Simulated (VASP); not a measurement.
Here is a VASP 6.6.1 calculation.

Contents of POSCAR:

```
MgO
1.0
    0.0000000000      2.1257550000      2.1257550000
    2.1257550000      0.0000000000      2.1257550000
    2.1257550000      2.1257550000      0.0000000000
Mg O
1 1
Direct
    0.0000000000      0.0000000000      0.0000000000
    0.5000000000      0.5000000000      0.5000000000
```

Contents of INCAR.step1:

```
PREC     = Accurate       # precision mode
ENCUT    = 660            # plane-wave cutoff, eV
ISMEAR   = -1             # smearing method
SIGMA    = 0.1            # smearing width, eV
LREAL    = False          # projectors in reciprocal space
LASPH    = True           # aspherical terms in the spheres
NELM     = 120            # most SCF steps
NBANDS   = 11             # bands
GGA      = PE             # functional
ALGO     = Normal         # electronic algorithm
EDIFF    = 1E-5           # SCF threshold, eV
LWAVE    = True           # write WAVECAR
LCHARG   = False          # write CHGCAR
GGA_COMPAT= False
```

File INCAR.step2:

```
PREC     = Accurate       # precision mode
ENCUT    = 660            # plane-wave cutoff, eV
EDIFF    = 1E-6           # SCF threshold, eV
ISMEAR   = -1             # smearing method
SIGMA    = 0.1            # smearing width, eV
LREAL    = False          # projectors in reciprocal space
LASPH    = True           # aspherical terms in the spheres
NELM     = 120            # most SCF steps
ALGO     = Normal         # electronic algorithm
ISIF     = 2              # what is computed and relaxed
LWAVE    = False          # write WAVECAR
LCHARG   = False          # write CHGCAR
METAGGA  = R2SCAN         # meta-GGA
LMIXTAU  = True         
NBANDS   = 11             # bands
ISTART   = 1            
GGA_COMPAT= False
```

File KPOINTS:

```
Automatic mesh
0
Gamma
  10 10 10
```

Potentials or basis: VASP PAW PBE potentials, release 64 (Mg, O).

Launch:

```console
$ cat potpaw_PBE.64/Mg/POTCAR potpaw_PBE.64/O/POTCAR > POTCAR
$ cp INCAR.step1 INCAR
$ mpirun -np 1 vasp_std > vasp.out
$ cp INCAR.step2 INCAR
$ mpirun -np 1 vasp_std > vasp.out
```

Q: Predict the pressure.

A: -6.6 GPa.

Q: Estimate the band gap on the k mesh.

A: 5.33 eV.

Caveat: the cell stands under tension; the PAW data sets were made with another functional, which shifts forces and pressure a little. r2SCAN opens gaps a little over a GGA but as a rule still falls short of measured ones.

The r2SCAN single point behind this (2 atoms in its input) took 1.9 min (wall time) on one MPI rank of Intel Xeon 8481C. The host was shared with other jobs, which can slow a run.
